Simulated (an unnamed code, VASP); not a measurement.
## One calculation of LiH, two programs

```xyz
2
Lattice="2.7070 0.0000 0.0000 0.0000 2.7070 0.0000 0.0000 0.0000 2.7070" Properties=species:S:1:pos:R:3 pbc="T T T"
Li    0.0000    0.0000    0.0000
H     1.3535    1.3535    1.3535
```

Alike in both runs: task single point; functional PBE; k mesh 6 × 6 × 6; occupations gaussian, width 0.1 eV; no spin polarisation.

|  | VASP | unnamed code |
| --- | --- | --- |
| version | VASP 6.6.1 | unnamed code |
| potentials or method | VASP PAW PBE potentials, release 64 (Li_sv, H), cutoff 750 eV | scalar-relativistic, plane waves, PAW |
| valence electrons in the cell | 4 | 4 |

The unnamed code gave:

| Item | Value |
| --- | --- |
| gap on the k mesh at the Fermi level (eV) | 0.78 |
| least direct gap on the mesh (eV) | 4.02 |
| pressure (GPa) | -5.5 |

Question: Estimate VASP's values.

Answer: gap on the k mesh at the Fermi level (eV): 0.79; least direct gap on the mesh (eV): 4.02; pressure (GPa): -5.6.

Cost of the runs:

- unnamed code: 0.41 s of wall time on 1 thread of an Arm Neoverse V1, started by `dft run input.yaml --threads 1 --pin off --max-ram 2560MiB --backend cpu --events-out ev --progress --plain --runs-dir out`.

Each time is that of a single run on a shared host, so it is rough. A run may also have computed things that aren't shown. The unnamed code was a development build. These times show the scale of the cost.
